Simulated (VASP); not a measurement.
# GaAs (zinc blende type) (R3m) in VASP: single point with HSE06

Aim: the single point of GaAs (zinc blende type) with HSE06.

Program: VASP 6.6.1. These are calculated values, not measurements. Logs are shortened: lines on timing, memory, paths and dates and some standing lists are left out, and cuts for length are marked.

## Step 1: The cell of the first run

Symmetry: R3m, No. 160, trigonal system. The conventional cell has a = 4.066 Å, b = 4.066 Å, c = 9.959 Å, α = 90.00°, β = 90.00°, γ = 120.00°. Within 3.2 Å of Ga (site symmetry 3m) lie 4 As at 2.43 to 2.51 Å. Within 3.2 Å of As (site symmetry 3m) lie 4 Ga at 2.43 to 2.51 Å.

## Step 2: Single point, HSE06

POSCAR

```
GaAs
1.0
    0.0000000000      2.8750000000      2.8750000000
    2.8750000000      0.0000000000      2.8750000000
    2.8750000000      2.8750000000      0.0000000000
Ga As
1 1
Direct
    0.0060245245      0.0060245245      0.0060245245
    0.2500000000      0.2500000000      0.2500000000
```

INCAR.step1

```
PREC     = Accurate       # precision mode
ENCUT    = 520            # plane-wave cutoff, eV
EDIFF    = 1E-5           # SCF threshold, eV
ISMEAR   = -1             # smearing method
SIGMA    = 0.05           # smearing width, eV
LREAL    = False          # projectors in reciprocal space
LASPH    = True           # aspherical terms in the spheres
NELM     = 100            # most SCF steps
ALGO     = Normal         # electronic algorithm
ISIF     = 2              # what is computed and relaxed
LWAVE    = True           # write WAVECAR
LCHARG   = False          # write CHGCAR
NBANDS   = 16             # bands
GGA      = PE             # functional
```

INCAR.step2

```
PREC     = Accurate       # precision mode
ENCUT    = 520            # plane-wave cutoff, eV
EDIFF    = 1E-6           # SCF threshold, eV
ISMEAR   = -1             # smearing method
SIGMA    = 0.05           # smearing width, eV
LREAL    = False          # projectors in reciprocal space
LASPH    = True           # aspherical terms in the spheres
NELM     = 100            # most SCF steps
ALGO     = Normal         # electronic algorithm
ISIF     = 2              # what is computed and relaxed
LWAVE    = False          # write WAVECAR
LCHARG   = False          # write CHGCAR
GGA      = PE             # functional
LHFCALC  = True           # exact exchange
HFSCREEN = 0.2079         # screening, 1/A
PRECFOCK = Normal       
NBANDS   = 16             # bands
ISTART   = 1
```

KPOINTS

```
Automatic mesh
0
Gamma
  4 4 4
```

Potentials or basis: VASP PAW PBE potentials, release 64 (Ga_d, As).

Started as:

```console
$ cat potpaw_PBE.64/Ga_d/POTCAR potpaw_PBE.64/As/POTCAR > POTCAR
$ cp INCAR.step1 INCAR
$ mpirun -np 1 vasp_std > vasp.out
$ cp INCAR.step2 INCAR
$ mpirun -np 1 vasp_std > vasp.out
```

OUTCAR:

```text
PREC = Accurate
   ENCUT = 520
   EDIFF = 1E-6
   ISMEAR = -1
   LREAL = False
   LASPH = True
   NELM = 100
   ISIF = 2
   GGA = PE
   LHFCALC = True
   HFSCREEN = 0.2079
   PRECFOCK = Normal
   ISTART = 1

 ion  position               nearest neighbor table
   1  0.006  0.006  0.006-   2 2.43   2 2.51   2 2.51   2 2.51
   2  0.250  0.250  0.250-   1 2.43   1 2.51   1 2.51   1 2.51

  LATTYP: Found a face centered cubic cell.
 ALAT       =     5.7500000000

  Lattice vectors:

 A1 = (   0.0000000000,   2.8750000000,   2.8750000000)
 A2 = (   2.8750000000,   0.0000000000,   2.8750000000)
 A3 = (   2.8750000000,   2.8750000000,   0.0000000000)

Analysis of symmetry for initial positions (statically):
=====================================================================
 Subroutine PRICEL returns:
 Original cell was already a primitive cell.

 Routine SETGRP: Setting up the symmetry group for a
 face centered cubic supercell.

 Subroutine GETGRP returns: Found  6 space group operations
 (whereof  6 operations were pure point group operations)
 out of a pool of 48 trial point group operations.

The static configuration has the point symmetry C_3v.

Analysis of symmetry for dynamics (positions and initial velocities):
=====================================================================
 Subroutine PRICEL returns:
 Original cell was already a primitive cell.

 Routine SETGRP: Setting up the symmetry group for a
 face centered cubic supercell.

 Subroutine GETGRP returns: Found  6 space group operations
 (whereof  6 operations were pure point group operations)
 out of a pool of 48 trial point group operations.

The dynamic configuration has the point symmetry C_3v.

 Subroutine INISYM returns: Found  6 space group operations
 (whereof  6 operations are pure point group operations),
 and found     1 'primitive' translations

----------------------------------------------------------------------------------------

                                     Primitive cell

  volume of cell :      47.5273

  direct lattice vectors                    reciprocal lattice vectors
     0.000000000  2.875000000  2.875000000    -0.173913043  0.173913043  0.173913043
     2.875000000  0.000000000  2.875000000     0.173913043 -0.173913043  0.173913043
     2.875000000  2.875000000  0.000000000     0.173913043  0.173913043 -0.173913043

  length of vectors
     4.065863992  4.065863992  4.065863992     0.301226227  0.301226227  0.301226227

  position of ions in fractional coordinates (direct lattice)
     0.006024524  0.006024524  0.006024524
     0.250000000  0.250000000  0.250000000

  ion indices of the primitive-cell ions
   primitive index   ion index
                 1           1
                 2           2

----------------------------------------------------------------------------------------

 KPOINTS: Automatic mesh

Automatic generation of k-mesh.
 Grid dimensions read from file:
 generate k-points for:    4    4    4

 Generating k-lattice:

  Cartesian coordinates                     Fractional coordinates (reciprocal lattice)
    -0.043478261  0.043478261  0.043478261     0.250000000  0.000000000  0.000000000
     0.043478261 -0.043478261  0.043478261     0.000000000  0.250000000  0.000000000
     0.043478261  0.043478261 -0.043478261     0.000000000  0.000000000  0.250000000

  Length of vectors
     0.075306557  0.075306557  0.075306557

  Shift w.r.t. Gamma in fractional coordinates (k-lattice)
     0.000000000  0.000000000  0.000000000

 Subroutine IBZKPT returns following result:
 ===========================================

 Found     13 irreducible k-points:

 Following reciprocal coordinates:
            Coordinates               Weight
  0.000000  0.000000  0.000000      1.000000
  0.250000  0.000000  0.000000      6.000000
  0.250000  0.250000  0.250000      2.000000
  0.500000  0.000000  0.000000      3.000000
  0.500000  0.500000  0.500000      1.000000
  0.250000  0.250000  0.000000      6.000000
  0.500000  0.250000  0.000000     12.000000
  0.250000  0.250000 -0.250000      6.000000
  0.500000  0.250000  0.500000      6.000000
 -0.250000  0.250000  0.000000      6.000000
  0.250000  0.250000  0.500000      6.000000
  0.500000  0.500000  0.000000      3.000000
 -0.250000  0.500000  0.250000      6.000000
   k-points           NKPTS =     13   k-points in BZ     NKDIM =     64   number of bands    NBANDS=     16
   number of dos      NEDOS =    301   number of ions     NIONS =      2
   total plane-waves  NPLWV =  27000
   dimension x,y,z NGX =    30 NGY =   30 NGZ =   30
   dimension x,y,z NGXF=    60 NGYF=   60 NGZF=   60
   ions per type =               1   1
   NGX,Y,Z   is equivalent  to a cutoff of  12.27, 12.27, 12.27 a.u.
   NGXF,Y,Z  is equivalent  to a cutoff of  24.53, 24.53, 24.53 a.u.
 SYSTEM =  unknown system
   PREC   = accura    normal or accurate (medium, high low for compatibility)
   ISTART =      1    job   : 0-new  1-cont  2-samecut
   ICHARG =      0    charge: 1-file 2-atom 10-const
   ISPIN  =      1    spin polarized calculation?
   LNONCOLLINEAR =      F non collinear calculations
   LSORBIT =      F    spin-orbit coupling
   LASPH  =      T    aspherical Exc in radial PAW
   ENCUT  =  520.0 eV  38.22 Ry    6.18 a.u.   7.56  7.56  7.56*2*pi/ulx,y,z
   NELM   =    100;   NELMIN=  2; NELMDL=  0     # of ELM steps
   EDIFF  = 0.1E-05   stopping-criterion for ELM
   LREAL  =      F    real-space projection
   EDIFFG = 0.1E-04   stopping-criterion for IOM
   NSW    =      0    number of steps for IOM
   IBRION =     -1    ionic relax: 0-MD 1-quasi-New 2-CG
   NFREE  =      0    steps in history (QN), initial steepest desc. (CG)
   ISIF   =      2    stress and relaxation
   ISYM   =      3    0-nonsym 1-usesym 2-fastsym
   POTIM  = 0.5000    time-step for ionic-motion
   TEBEG  =    0.0;   TEEND  =   0.0 temperature during run
   PSTRESS=    0.0 pullay stress
   NELECT =      18.0000    total number of electrons
   NUPDOWN=      -1.0000    fix difference up-down
   EMIN   =  10.00;   EMAX   =-10.00  energy-range for DOS
   EFERMI =   0.00;   METHOD = LEGACY
   ISMEAR =    -1;   SIGMA  =   0.05  broadening in eV -4-tet -1-fermi 0-gaus
   EFERMI_NEDOS =   21; number of points for ismear=-14 and -15
   IALGO  =     38    algorithm
   IMIX   =      1    mixing-type and parameters
     AMIX     =   0.40;   BMIX     =  1.00
     AMIX_MAG =   1.60;   BMIX_MAG =  1.00
  volume/ion in A,a.u.               =      23.76       160.37
  Fermi-wavevector in a.u.,A,eV,Ry     =   1.184453  2.238292 19.088005  1.402929
  Thomas-Fermi vector in A             =   2.320667
   LORBIT       =      0    0 simple, 1 ext, 2 COOP (PROOUT), +10 PAW based schemes
   GGA     = PE    functional components
   LHFCALC =     T    Hartree Fock is set to
   PRECFOCK=normal    Normal, Fast or Accurate (Low or Medium for compatibility)
   ENCUT4O =  -1.0   cutoff for four orbital integrals eV
   NKREDX  =     1    reduce k-point grid by
   NKREDY  =     1    reduce k-point grid by
   NKREDZ  =     1    reduce k-point grid by
   AEXX    =    0.2500 exact exchange contribution
   HFSCREEN=    0.2079 screening length (either q_TF or 0.3 A-1)
   HFSCREENC=   0.2079 screening length for correlation (either q_TF or 0.3 A-1)
   ENCUTFOCK=  -1.0 apply spherical cutoff to Coloumb kernel
   IVDW    =     0    specifies the selected vdW correction
   LEPSILON=     F    determine dielectric tensor
   LRPA    =     F    only Hartree local field effects (RPA)
 non-spin polarized calculation
  energy-cutoff  :      520.00
  volume of cell :       47.53
 maximum number of plane-waves:      1299
  NGX = 24; NGY = 24; NGZ = 24

 number of electron      18.0000001 magnetization

 Free energy of the ion-electron system (eV)
  ---------------------------------------------------
  ext. energy  EPLUGINS =         0.00000000
  ---------------------------------------------------
  free energy    TOTEN  =        -9.68625177 eV

  energy without entropy =       -9.68624753  energy(sigma->0) =       -9.68624965

 E-fermi :   3.6601     XC(G=0):  -7.7716

 val. band max:        3.1787709350   @ k =   0.0000   0.0000   0.0000
 cond. band min:       4.1068027874   @ k =   0.0000   0.0000   0.0000
 fundamental gap:      0.9280318524
 Fermi energy:         3.6601280107

 k-point     1 :       0.0000    0.0000    0.0000
  band No.  band energies     occupation
      1     -14.2788      2.00000
      2     -14.2737      2.00000
      3     -14.2737      2.00000
      4     -14.2053      2.00000
      5     -14.2053      2.00000
      6     -10.4961      2.00000
[... 8 lines left out ...]
     15      14.0174      0.00000
     16      14.0174      0.00000

 k-point     2 :       0.2500    0.0000    0.0000
  band No.  band energies     occupation
      1     -14.2967      2.00000
      2     -14.2683      2.00000
      3     -14.2654      2.00000
      4     -14.2057      2.00000
      5     -14.2050      2.00000
      6      -9.8069      2.00000
[... 8 lines left out ...]
     15      12.9430      0.00000
     16      12.9996      0.00000

 k-point     3 :       0.2500    0.2500    0.2500
  band No.  band energies     occupation
      1     -14.2985      2.00000
      2     -14.2648      2.00000
      3     -14.2648      2.00000
      4     -14.2049      2.00000
      5     -14.2049      2.00000
      6      -9.7839      2.00000
[... 8 lines left out ...]
     15      12.8272      0.00000
     16      12.9177      0.00000

 k-point     4 :       0.5000    0.0000    0.0000
  band No.  band energies     occupation
      1     -14.3172      2.00000
      2     -14.2614      2.00000
      3     -14.2589      2.00000
      4     -14.2043      2.00000
      5     -14.2027      2.00000
      6      -8.7567      2.00000
[... 8 lines left out ...]
     15      15.7508      0.00000
     16      15.9754      0.00000
[... 115 lines left out ...]
 k-point    11 :       0.2500    0.2500    0.5000
  band No.  band energies     occupation
      1     -14.3171      2.00000
      2     -14.2567      2.00000
      3     -14.2549      2.00000
      4     -14.2068      2.00000
      5     -14.2045      2.00000
      6      -8.8255      2.00000
[... 8 lines left out ...]
     15      14.2557      0.00000
     16      16.6198      0.00000

 k-point    12 :       0.5000    0.5000    0.0000
  band No.  band energies     occupation
      1     -14.3429      2.00000
      2     -14.2398      2.00000
      3     -14.2372      2.00000
      4     -14.2225      2.00000
      5     -14.1960      2.00000
      6      -7.9800      2.00000
[... 8 lines left out ...]
     15      17.0636      0.00000
     16      17.2789      0.00000

 k-point    13 :      -0.2500    0.5000    0.2500
  band No.  band energies     occupation
      1     -14.3319      2.00000
      2     -14.2520      2.00000
      3     -14.2403      2.00000
      4     -14.2138      2.00000
      5     -14.2021      2.00000
      6      -7.9319      2.00000
[... 8 lines left out ...]
     15      16.1558      0.00000
     16      17.2086      0.00000

------------------------ aborting loop because EDIFF is reached ----------------------------------------

  FORCE on cell =-STRESS in cart. coord.  units (eV):
  Direction    XX          YY          ZZ          XY          YZ          ZX
  --------------------------------------------------------------------------------------
  -------------------------------------------------------------------------------------
  Total       -0.6420028     -0.6420028     -0.6420028      0.2130893      0.2130893      0.2130893
  in kB      -21.6423264    -21.6423264    -21.6423264      7.1833776      7.1833776      7.1833776
  external PRESSURE =     -21.6423264 kB  Pullay stress =       0.0000000 kB

 VOLUME and BASIS-vectors are now :
 -----------------------------------------------------------------------------
  energy-cutoff  :      520.00
  volume of cell :       47.53
      direct lattice vectors                 reciprocal lattice vectors
     0.000000000  2.875000000  2.875000000    -0.173913043  0.173913043  0.173913043
     2.875000000  0.000000000  2.875000000     0.173913043 -0.173913043  0.173913043
     2.875000000  2.875000000  0.000000000     0.173913043  0.173913043 -0.173913043

 POSITION                                       TOTAL-FORCE (eV/Angst)
 -----------------------------------------------------------------------------------
      0.03464      0.03464      0.03464        -0.337108     -0.337108     -0.337108
      1.43750      1.43750      1.43750         0.337108      0.337108      0.337108
 -----------------------------------------------------------------------------------
    total drift:                               -0.000006     -0.000006      0.000038

  FREE ENERGIE OF THE ION-ELECTRON SYSTEM (eV)
  ---------------------------------------------------
  free  energy   TOTEN  =        -9.6862517686 eV

  energy  without entropy=       -9.6862475307  energy(sigma->0) =       -9.68624965
```

Run time: 16 min. Hardware: 1 thread of AMD EPYC 7R13, shared host; peak memory 0.25 GiB.

What came out:

| Property | Result |
| --- | --- |
| Free energy | -9.6863 eV |
| Pressure | -2.2 GPa |
| Largest force | 0.584 eV/Å |
| Band gap on the k mesh | 0.93 eV |

Forces on the atoms (eV/Å):
```
Ga  -0.337 -0.337 -0.337
As   0.337  0.337  0.337
```

Stress tensor (GPa, compression positive):
```
-2.16  0.72  0.72
 0.72 -2.16  0.72
 0.72  0.72 -2.16
```

Caveat: the k points lie up to 0.47 Å⁻¹ apart; the PAW data sets were made with another functional, which shifts forces and pressure a little.
